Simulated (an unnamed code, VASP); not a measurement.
**SiC: VASP beside the unnamed code**

The input POSCAR:

```
SiC
1.0
    3.0790874996      0.0000000000      0.0000000000
   -1.5395437498      2.6665679952      0.0000000000
    0.0000000000      0.0000000000     15.1076943090
Si C
6 6
Direct
    0.0000000000      0.0000000000      0.1250346186
    0.0000000000      0.0000000000      0.6250346186
    0.3333333333      0.6666666667      0.2918199952
    0.6666666667      0.3333333333      0.7918199952
    0.3333333333      0.6666666667      0.9583138721
    0.6666666667      0.3333333333      0.4583138721
    0.0000000000      0.0000000000     -0.0003142250
    0.0000000000      0.0000000000      0.4996857750
    0.3333333333      0.6666666667      0.1668262172
    0.6666666667      0.3333333333      0.6668262172
    0.3333333333      0.6666666667      0.8333195219
    0.6666666667      0.3333333333      0.3333195219
```

File INCAR.step1:

```
SYSTEM = SiC
PREC = Accurate
ENCUT = 520
EDIFF = 1E-5
ISMEAR = 0
SIGMA = 0.01
LREAL = .False.
LASPH = .True.
NELM = 60
ALGO = Normal
ISIF = 2
LWAVE = .True.
LCHARG = .False.
NBANDS = 36
GGA = PE
```

Contents of INCAR.step2:

```
SYSTEM = SiC
PREC = Accurate
ENCUT = 520
EDIFF = 1E-6
ISMEAR = 0
SIGMA = 0.01
LREAL = .False.
LASPH = .True.
NELM = 60
ALGO = Normal
ISIF = 2
LWAVE = .False.
LCHARG = .False.
GGA = PE
LHFCALC = .True.
HFSCREEN = 0.2079
PRECFOCK = Fast
NBANDS = 36
ISTART = 1
```

The input KPOINTS:

```
Automatic mesh
0
Gamma
  6 6 1
  0 0 0
```

Input for the unnamed code:

```yaml
crystal:
  lattice:
    - [3.0790874996, 0.0, 0.0]
    - [-1.5395437498, 2.6665679952, 0.0]
    - [0.0, 0.0, 15.107694309]
  atoms:
    - { symbol: Si, position: [0.0, 0.0, 0.1250346186] }
    - { symbol: Si, position: [0.0, 0.0, 0.6250346186] }
    - { symbol: Si, position: [0.3333333333, 0.6666666667, 0.2918199952] }
    - { symbol: Si, position: [0.6666666667, 0.3333333333, 0.7918199952] }
    - { symbol: Si, position: [0.3333333333, 0.6666666667, 0.9583138721] }
    - { symbol: Si, position: [0.6666666667, 0.3333333333, 0.4583138721] }
    - { symbol: C, position: [0.0, 0.0, -0.000314225] }
    - { symbol: C, position: [0.0, 0.0, 0.499685775] }
    - { symbol: C, position: [0.3333333333, 0.6666666667, 0.1668262172] }
    - { symbol: C, position: [0.6666666667, 0.3333333333, 0.6668262172] }
    - { symbol: C, position: [0.3333333333, 0.6666666667, 0.8333195219] }
    - { symbol: C, position: [0.6666666667, 0.3333333333, 0.3333195219] }
basis:
  ecutwfc: 420
kpoints:
  mp_grid: { grid: [6, 6, 1] }
  band_path:
    path:
      - [0.0, 0.0, 0.0]
      - [0.5, 0.0, 0.0]
      - [0.3333333333, 0.3333333333, 0.0]
      - [0.0, 0.0, 0.5]
      - [0.5, 0.0, 0.5]
      - [0.3333333333, 0.3333333333, 0.5]
      - [0.0, -0.5, 0.226563]
    npoints: 1
hamiltonian:
  xc: hse06
scf:
  occupations: { method: fixed }
  n_extra_bands: 9
output:
  eigenvalues: true
```

Alike in both runs: task single point; functional HSE06; k mesh 6 × 6 × 1; no spin polarisation.

```csv
,VASP,unnamed code
version,VASP 6.6.1,unnamed code
potentials or method,"VASP PAW PBE potentials, release 64 (Si, C)","scalar-relativistic, plane waves, PAW"
plane-wave cutoff (eV),520,420
occupations,"gaussian, width 0.01 eV",fixed
valence electrons in the cell,48,48
```

The unnamed code gave:

| Property | Result |
| --- | --- |
| gap on the k mesh at the Fermi level (eV) | 2.92 |
| least direct gap on the mesh (eV) | 4.12 |

Question: Which values does VASP return?

Answer: gap on the k mesh at the Fermi level (eV): 2.92; least direct gap on the mesh (eV): 4.13.

Run times:

|  | VASP | unnamed code |
| --- | --- | --- |
| wall time | not given | 76 s |
| run on | 1 core | 4 threads |
| processor | virtual AMD Turin | Intel Xeon at 2.7 GHz |
| launch command | `mpirun -np 1 vasp_std > vasp.out` | `dft run input.yaml --threads 4 --pin off --max-ram 10240MiB --backend cpu --events-out ev --progress --plain --runs-dir out` |

Each run was timed once on a host shared with other jobs, which can slow it. A run may also have computed things that aren't shown. The unnamed code was a development build.
